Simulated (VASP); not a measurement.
Here is a VASP 6.6.1 calculation.

File INCAR:

```
SYSTEM = Na2H5
ALGO = Normal
EDIFF = 1E-7
EDIFFG = -0.04
ENCUT = 500
GGA = PE
GGA_COMPAT = .False.
IBRION = 2
ISIF = 3
ISMEAR = 0
LASPH = .True.
LCHARG = .False.
LREAL = .False.
LWAVE = .False.
NELM = 120
NELMIN = 4
NSW = 90
PREC = Accurate
SIGMA = 0.1
```

The input KPOINTS:

```
k-points
0
Gamma
  3 3 6
  0 0 0
```

The input POSCAR:

```
Na2H5
1.0
    6.0513155051      0.0000000000      0.0000000000
   -3.0256577526      5.2405929537      0.0000000000
    0.0000000000      0.0000000000      3.0807594538
Na H
2 5
Direct
    0.3333333333      0.6666666667      0.0000000000
    0.6666666667      0.3333333333      0.0000000000
    0.0000000000      0.0000000000      0.1220248687
    0.0000000000      0.0000000000      0.8779751313
    0.5000000000      0.0000000000      0.5000000000
    0.0000000000      0.5000000000      0.5000000000
    0.5000000000      0.5000000000      0.5000000000
```

Potentials or basis: VASP PAW PBE potentials, release 64 (Na_pv, H).

Command:

```console
$ cat potpaw_PBE.64/Na_pv/POTCAR potpaw_PBE.64/H/POTCAR > POTCAR
$ mpirun -np 1 vasp_std > vasp.out
```

(1) Predict the band gap on the k mesh.

## Answers

(1) zero (an odd number of electrons rules out a gap without spin polarisation).

Caveat: the relaxation stopped at its first step, so nothing moved; an odd number of electrons without spin polarisation forces a metal; a magnetic or distorted state may lie lower.

Time and hardware: the PBE cell relaxation behind this (7 atoms in its input) needed 20 s on one MPI rank of Intel Xeon 8481C. The host was shared, so the time is rough.
